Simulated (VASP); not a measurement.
# AlRu (Pm-3m) in VASP: single point with PBE+D3(BJ)

Aim: the single point of AlRu with PBE+D3(BJ).

Everything below comes from runs of VASP 6.6.1. Logs are shortened: lines on timing, memory, paths and dates and some standing lists are left out, and cuts for length are marked.

### 1 The cell of the first run

Symmetry: Pm-3m, No. 221, cubic system. Conventional cell: a = 2.973 Å, b = 2.973 Å, c = 2.973 Å, α = 90.00°, β = 90.00°, γ = 90.00°. Within 3.4 Å of Ru (site symmetry m-3m) lie 8 Al at 2.57 Å and 6 Ru at 2.97 Å. Within 3.4 Å of Al (site symmetry m-3m) lie 8 Ru at 2.57 Å and 6 Al at 2.97 Å.

### 2 Single point, PBE+D3(BJ)

File INCAR:

```
ALGO = Normal
EDIFF = 1E-6
ENCUT = 500
GGA = PE
GGA_COMPAT = F
ISIF = 2
ISMEAR = 0
IVDW = 12
LASPH = T
LCHARG = F
LREAL = F
LWAVE = F
NBANDS = 16
NELM = 120
PREC = Accurate
SIGMA = 0.1
```

File KPOINTS:

```
k-points
0
Gamma
  14 14 14
```

File POSCAR:

```
AlRu
1.0
    2.9732536546      0.0000000000      0.0000000000
    0.0000000000      2.9732536546      0.0000000000
    0.0000000000      0.0000000000      2.9732536546
Ru Al
1 1
Direct
    0.0000000000      0.0000000000      0.0000000000
    0.5000000000      0.5000000000      0.5000000000
```

Potentials or basis: VASP PAW PBE potentials, release 64 (Ru_pv, Al).

On the command line:

```bash
> cat potpaw_PBE.64/Ru_pv/POTCAR potpaw_PBE.64/Al/POTCAR > POTCAR
> mpirun -np 1 vasp_std > vasp.out
```

OUTCAR:

```text
EDIFF = 1E-6
   ENCUT = 500
   GGA = PE
   ISIF = 2
   ISMEAR = 0
   IVDW = 12
   LASPH = T
   LREAL = F
   NELM = 120
   PREC = Accurate
 IVDW          = 12

 ion  position               nearest neighbor table
   1  0.000  0.000  0.000-   2 2.57   2 2.57   2 2.57   2 2.57   2 2.57   2 2.57   2 2.57   2 2.57

   2  0.500  0.500  0.500-   1 2.57   1 2.57   1 2.57   1 2.57   1 2.57   1 2.57   1 2.57   1 2.57

  LATTYP: Found a simple cubic cell.
 ALAT       =     2.9732536546

  Lattice vectors:

 A1 = (   2.9732536546,   0.0000000000,   0.0000000000)
 A2 = (   0.0000000000,   2.9732536546,   0.0000000000)
 A3 = (   0.0000000000,   0.0000000000,   2.9732536546)

Analysis of symmetry for initial positions (statically):
=====================================================================
 Subroutine PRICEL returns:
 Original cell was already a primitive cell.

 Routine SETGRP: Setting up the symmetry group for a
 simple cubic supercell.

 Subroutine GETGRP returns: Found 48 space group operations
 (whereof 48 operations were pure point group operations)
 out of a pool of 48 trial point group operations.

The static configuration has the point symmetry O_h .

Analysis of symmetry for dynamics (positions and initial velocities):
=====================================================================
 Subroutine PRICEL returns:
 Original cell was already a primitive cell.

 Routine SETGRP: Setting up the symmetry group for a
 simple cubic supercell.

 Subroutine GETGRP returns: Found 48 space group operations
 (whereof 48 operations were pure point group operations)
 out of a pool of 48 trial point group operations.

The dynamic configuration has the point symmetry O_h .

 Subroutine INISYM returns: Found 48 space group operations
 (whereof 48 operations are pure point group operations),
 and found     1 'primitive' translations

----------------------------------------------------------------------------------------

                                     Primitive cell

  volume of cell :      26.2843

  direct lattice vectors                    reciprocal lattice vectors
     2.973253655  0.000000000  0.000000000     0.336331883  0.000000000  0.000000000
     0.000000000  2.973253655  0.000000000     0.000000000  0.336331883  0.000000000
     0.000000000  0.000000000  2.973253655     0.000000000  0.000000000  0.336331883

  length of vectors
     2.973253655  2.973253655  2.973253655     0.336331883  0.336331883  0.336331883

  position of ions in fractional coordinates (direct lattice)
     0.000000000  0.000000000  0.000000000
     0.500000000  0.500000000  0.500000000

  ion indices of the primitive-cell ions
   primitive index   ion index
                 1           1
                 2           2

----------------------------------------------------------------------------------------

 KPOINTS: k-points

Automatic generation of k-mesh.
 Grid dimensions read from file:
 generate k-points for:   14   14   14

 Generating k-lattice:

  Cartesian coordinates                     Fractional coordinates (reciprocal lattice)
     0.024023706  0.000000000  0.000000000     0.071428571  0.000000000  0.000000000
     0.000000000  0.024023706  0.000000000     0.000000000  0.071428571  0.000000000
     0.000000000  0.000000000  0.024023706     0.000000000  0.000000000  0.071428571

  Length of vectors
     0.024023706  0.024023706  0.024023706

  Shift w.r.t. Gamma in fractional coordinates (k-lattice)
     0.000000000  0.000000000  0.000000000

 Subroutine IBZKPT returns following result:
 ===========================================

 Found    120 irreducible k-points:

 Following reciprocal coordinates:
            Coordinates               Weight
  0.000000  0.000000  0.000000      1.000000
  0.071429  0.000000  0.000000      6.000000
  0.142857  0.000000  0.000000      6.000000
  0.214286  0.000000  0.000000      6.000000
  0.285714  0.000000  0.000000      6.000000
  0.357143  0.000000  0.000000      6.000000
[... 16 lines left out ...]
  0.285714  0.214286  0.000000     24.000000
  0.357143  0.214286  0.000000     24.000000
 [... further k-points ...]
   k-points           NKPTS =    120   k-points in BZ     NKDIM =    120   number of bands    NBANDS=     16
   number of dos      NEDOS =    301   number of ions     NIONS =      2
   total plane-waves  NPLWV =  13824
   dimension x,y,z NGX =    24 NGY =   24 NGZ =   24
   dimension x,y,z NGXF=    48 NGYF=   48 NGZF=   48
   ions per type =               1   1
   NGX,Y,Z   is equivalent  to a cutoff of  13.42, 13.42, 13.42 a.u.
   NGXF,Y,Z  is equivalent  to a cutoff of  26.84, 26.84, 26.84 a.u.
 SYSTEM =  unknown system
   PREC   = accura    normal or accurate (medium, high low for compatibility)
   ISTART =      0    job   : 0-new  1-cont  2-samecut
   ICHARG =      2    charge: 1-file 2-atom 10-const
   ISPIN  =      1    spin polarized calculation?
   LNONCOLLINEAR =      F non collinear calculations
   LSORBIT =      F    spin-orbit coupling
   LASPH  =      T    aspherical Exc in radial PAW
   ENCUT  =  500.0 eV  36.75 Ry    6.06 a.u.   5.42  5.42  5.42*2*pi/ulx,y,z
   NELM   =    120;   NELMIN=  2; NELMDL= -5     # of ELM steps
   EDIFF  = 0.1E-05   stopping-criterion for ELM
   LREAL  =      F    real-space projection
[... 7 lines left out ...]
   TEBEG  =    0.0;   TEEND  =   0.0 temperature during run
   PSTRESS=    0.0 pullay stress
   NELECT =      17.0000    total number of electrons
   NUPDOWN=      -1.0000    fix difference up-down
   EMIN   =  10.00;   EMAX   =-10.00  energy-range for DOS
   EFERMI =   0.00;   METHOD = LEGACY
   ISMEAR =     0;   SIGMA  =   0.10  broadening in eV -4-tet -1-fermi 0-gaus
   EFERMI_NEDOS =   21; number of points for ismear=-14 and -15
   IALGO  =     38    algorithm
   IMIX   =      4    mixing-type and parameters
     AMIX     =   0.40;   BMIX     =  1.00
     AMIX_MAG =   1.60;   BMIX_MAG =  1.00
  volume/ion in A,a.u.               =      13.14        88.69
  Fermi-wavevector in a.u.,A,eV,Ry     =   1.415769  2.675416 27.271557  2.004403
  Thomas-Fermi vector in A             =   2.537173
   LORBIT       =      0    0 simple, 1 ext, 2 COOP (PROOUT), +10 PAW based schemes
   GGA     = PE    functional components
   LHFCALC =     F    Hartree Fock is set to
   AEXX    =    0.0000 exact exchange contribution
   IVDW    =    12    specifies the selected vdW correction
   LEPSILON=     F    determine dielectric tensor
   LRPA    =     F    only Hartree local field effects (RPA)
 non-spin polarized calculation
 Gauss-broadening in eV      SIGMA  =   0.10
  energy-cutoff  :      500.00
  volume of cell :       26.28
 maximum number of plane-waves:       691
 NGX is ok and might be reduce to    24

 number of electron      16.9999996 magnetization

 Free energy of the ion-electron system (eV)
  ---------------------------------------------------
  ext. energy  EPLUGINS =         0.00000000
  ---------------------------------------------------
  free energy    TOTEN  =       -14.24105245 eV

  energy without entropy =      -14.23162360  energy(sigma->0) =      -14.23633802

 E-fermi :  10.9773     XC(G=0): -12.6610

 val. band max:       10.9691992041   @ k =   0.5000   0.2857   0.1429
 cond. band min:      10.9792881876   @ k =   0.1429   0.0714   0.0714
 fundamental gap:      0.0100889835
 Fermi energy:        10.9772530494

 k-point     1 :       0.0000    0.0000    0.0000
  band No.  band energies     occupation
      1     -30.7904      2.00000
      2     -30.7904      2.00000
      3     -30.7904      2.00000
      4       1.1962      2.00000
      5       7.3143      2.00000
      6       7.3143      2.00000
[... 8 lines left out ...]
     15      23.1024      0.00000
     16      26.4435      0.00000

 k-point     2 :       0.0714    0.0000    0.0000
  band No.  band energies     occupation
      1     -30.8017      2.00000
      2     -30.7895      2.00000
      3     -30.7895      2.00000
      4       1.2960      2.00000
      5       7.3497      2.00000
      6       7.3506      2.00000
[... 8 lines left out ...]
     15      23.1027      0.00000
     16      26.7508      0.00000

 k-point     3 :       0.1429    0.0000    0.0000
  band No.  band energies     occupation
      1     -30.8331      2.00000
      2     -30.7868      2.00000
      3     -30.7868      2.00000
      4       1.5906      2.00000
      5       7.4313      2.00000
      6       7.4515      2.00000
[... 8 lines left out ...]
     15      23.1774      0.00000
     16      27.7170      0.00000

 k-point     4 :       0.2143    0.0000    0.0000
  band No.  band energies     occupation
      1     -30.8783      2.00000
      2     -30.7830      2.00000
      3     -30.7830      2.00000
      4       2.0661      2.00000
      5       7.4677      2.00000
      6       7.6053      2.00000
[... 8 lines left out ...]
     15      23.7393      0.00000
     16      28.3017      0.00000

 k-point     5 :       0.2857    0.0000    0.0000
  band No.  band energies     occupation
      1     -30.9282      2.00000
      2     -30.7787      2.00000
      3     -30.7787      2.00000
      4       2.7013      2.00000
      5       7.3191      2.00000
      6       7.7869      2.00000
[... 8 lines left out ...]
     15      24.1095      0.00000
     16      26.9924      0.00000

 k-point     6 :       0.3571    0.0000    0.0000
  band No.  band energies     occupation
      1     -30.9728      2.00000
      2     -30.7748      2.00000
      3     -30.7748      2.00000
      4       3.4670      2.00000
      5       6.8726      2.00000
      6       7.9620      2.00000
[... 8 lines left out ...]
     15      24.3285      0.00000
     16      25.7180      0.00000

 k-point     7 :       0.4286    0.0000    0.0000
  band No.  band energies     occupation
      1     -31.0035      2.00000
      2     -30.7722      2.00000
      3     -30.7722      2.00000
      4       4.3219      2.00000
      5       6.1570      2.00000
      6       8.0905      2.00000
[... 8 lines left out ...]
     15      24.4211      0.00000
     16      24.5745      0.00000

 k-point     8 :       0.5000    0.0000    0.0000
  band No.  band energies     occupation
      1     -31.0145      2.00000
      2     -30.7713      2.00000
      3     -30.7713      2.00000
      4       5.0519      2.00000
      5       5.4602      2.00000
      6       8.1380      2.00000
[... 8 lines left out ...]
     15      23.9533      0.00000
     16      23.9533      0.00000

 k-point     9 :       0.0714    0.0714    0.0000
  band No.  band energies     occupation
      1     -30.8012      2.00000
      2     -30.8002      2.00000
      3     -30.7885      2.00000
      4       1.3950      2.00000
      5       7.3839      2.00000
      6       7.3898      2.00000
[... 8 lines left out ...]
     15      23.1027      0.00000
     16      27.0314      0.00000
[... 172 lines left out ...]
 k-point    19 :       0.3571    0.1429    0.0000
  band No.  band energies     occupation
      1     -30.9678      2.00000
      2     -30.8161      2.00000
      3     -30.7712      2.00000
      4       3.7634      2.00000
      5       6.9418      2.00000
      6       8.1416      2.00000
[... 8 lines left out ...]
     15      24.2948      0.00000
     16      25.5446      0.00000

 k-point    20 :       0.4286    0.1429    0.0000
  band No.  band energies     occupation
      1     -30.9982      2.00000
      2     -30.8131      2.00000
      3     -30.7685      2.00000
      4       4.5722      2.00000
      5       6.2382      2.00000
      6       8.2949      2.00000
[... 8 lines left out ...]
     15      23.1360      0.00000
     16      24.3999      0.00000

 k-point    21 :       0.5000    0.1429    0.0000
  band No.  band energies     occupation
      1     -31.0091      2.00000
      2     -30.8121      2.00000
      3     -30.7676      2.00000
      4       5.3613      2.00000
      5       5.4768      2.00000
      6       8.3577      2.00000
[... 8 lines left out ...]
     15      23.1037      0.00000
     16      23.4946      0.00000

 k-point    22 :       0.2143    0.2143    0.0000
  band No.  band energies     occupation
      1     -30.8720      2.00000
      2     -30.8669      2.00000
      3     -30.7755      2.00000
      4       2.8606      2.00000
      5       7.6028      2.00000
      6       7.9713      2.00000
[... 8 lines left out ...]
     15      25.7039      0.00000
     16      25.9751      0.00000

 k-point    23 :       0.2857    0.2143    0.0000
  band No.  band energies     occupation
      1     -30.9186      2.00000
      2     -30.8642      2.00000
      3     -30.7712      2.00000
      4       3.4243      2.00000
      5       7.4179      2.00000
      6       8.1767      2.00000
[... 8 lines left out ...]
     15      24.8522      0.00000
     16      26.4526      0.00000

 k-point    24 :       0.3571    0.2143    0.0000
  band No.  band energies     occupation
      1     -30.9624      2.00000
      2     -30.8597      2.00000
      3     -30.7673      2.00000
      4       4.0819      2.00000
      5       6.9801      2.00000
      6       8.3721      2.00000
[... 8 lines left out ...]
     15      23.7176      0.00000
     16      25.4954      0.00000

 [... further k-points ...]

------------------------ aborting loop because EDIFF is reached ----------------------------------------

 Edisp (eV)   -1.04992

 E8    (eV) :    -0.4755

  FORCE on cell =-STRESS in cart. coord.  units (eV):
  Direction    XX          YY          ZZ          XY          YZ          ZX
  --------------------------------------------------------------------------------------
  -------------------------------------------------------------------------------------
  Total       0.00651     0.00651     0.00651     0.00000     0.00000    -0.00000
  in kB       0.39691     0.39691     0.39691     0.00000     0.00000    -0.00000
  external pressure =        0.40 kB  Pullay stress =        0.00 kB

 VOLUME and BASIS-vectors are now :
 -----------------------------------------------------------------------------
  energy-cutoff  :      500.00
  volume of cell :       26.28
      direct lattice vectors                 reciprocal lattice vectors
     2.973253655  0.000000000  0.000000000     0.336331883  0.000000000  0.000000000
     0.000000000  2.973253655  0.000000000     0.000000000  0.336331883  0.000000000
     0.000000000  0.000000000  2.973253655     0.000000000  0.000000000  0.336331883

 POSITION                                       TOTAL-FORCE (eV/Angst)
 -----------------------------------------------------------------------------------
      0.00000      0.00000      0.00000         0.000000      0.000000      0.000000
      1.48663      1.48663      1.48663         0.000000      0.000000      0.000000
 -----------------------------------------------------------------------------------
    total drift:                                0.000000      0.000000      0.000000

  FREE ENERGIE OF THE ION-ELECTRON SYSTEM (eV)
  ---------------------------------------------------
  free  energy   TOTEN  =       -15.2909707396 eV

  energy  without entropy=      -15.2815418866  energy(sigma->0) =      -15.28625631
```

Run time: 25 s. Hardware: 1 thread of Intel Xeon 8481C, shared host; peak memory 0.18 GiB.

What came out:

```
Free energy                : -15.2910 eV
Pressure                   : 0.0 GPa
Band gap on the k mesh     : zero (an odd number of electrons rules out a gap without spin polarisation)
Dispersion energy per atom : -0.525 eV
```

Levels at points of the mesh, in eV from the Fermi level:
```csv
k point,band 5,band 6,band 7,band 8,band 9,band 10,band 11,band 12,band 13,band 14
"(0.00, 0.00, 0.00)",-3.66,-3.66,0.19,0.19,0.19,6.17,6.17,6.17,11.09,11.09
"(0.50, 0.00, 0.00)",-5.52,-2.84,-1.64,-1.64,0.45,2.37,7.44,11.13,11.13,12.13
"(0.50, 0.50, 0.00)",-3.13,-1.38,-1.38,-1.20,-1.20,1.59,5.44,6.43,10.74,12.13
"(0.50, 0.50, 0.50)",-4.73,-4.73,1.68,1.68,2.69,4.18,4.18,4.18,8.71,8.71
```
